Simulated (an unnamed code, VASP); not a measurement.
## ZnCdC4N4 in VASP and in the unnamed code

```
Zn Cd C N
1.0
     6.19008    0.00000    0.00000
     0.00000    6.19008    0.00000
     0.00000    0.00000    6.19008
Zn Cd C N
1 1 4 4
Direct
  0.00000 0.00000 0.00000
  0.50000 0.50000 0.50000
  0.18746 0.18746 0.18746
  0.18746 0.81254 0.81254
  0.81254 0.18746 0.81254
  0.81254 0.81254 0.18746
  0.29596 0.29596 0.29596
  0.29596 0.70404 0.70404
  0.70404 0.29596 0.70404
  0.70404 0.70404 0.29596
```

Alike in both runs: functional PBE; k mesh 4 × 4 × 4; occupations gaussian, width 0.02 eV; no spin polarisation.

The unnamed code relaxed the structure, and its values are those at the end. VASP's run is a single point on that final structure, the one shown.

```csv
,VASP,unnamed code
version,VASP 6.6.1,unnamed code
potentials or method,"VASP PAW PBE potentials, release 64 (Zn, Cd, C, N)","scalar-relativistic, plane waves, PAW"
plane-wave cutoff (eV),520,420
valence electrons in the cell,60,68
```

```tsv
	VASP	unnamed code	unnamed code less VASP
gap on the k mesh at the Fermi level (eV)	6.07	6.06	-0.006
least direct gap on the mesh (eV)	6.17	6.16	-0.006
pressure (GPa)	0.6	0.0	-0.53
rms of the force components (eV/Å)	0.190	0.003	-0.1866
```

One of these differences is far larger than is usual between the two programs; its cause wasn't traced. VASP's potentials hold 60 valence electrons a cell and the unnamed code's 68, so a difference there can come from the potentials and not from the codes.

Noted on VASP's run: the standard files for N, O and F lose accuracy on very short bonds.

Run times:

|  | VASP | unnamed code |
| --- | --- | --- |
| wall time | not given | 30 s |
| run on | 1 core | 1 thread |
| processor | virtual AMD Turin | Intel Xeon Platinum 8259CL (Skylake/Cascade Lake) |
| launch command | `mpirun -np 1 vasp_std > vasp.out` | `dft run input.yaml --threads 1 --pin off --max-ram 2560MiB --backend cpu --events-out ev --progress --plain --runs-dir out` |

Each time is that of a single run on a shared host, so it is rough. The unnamed code's time covers its whole relaxation, of 3 steps. The unnamed code was a development build.
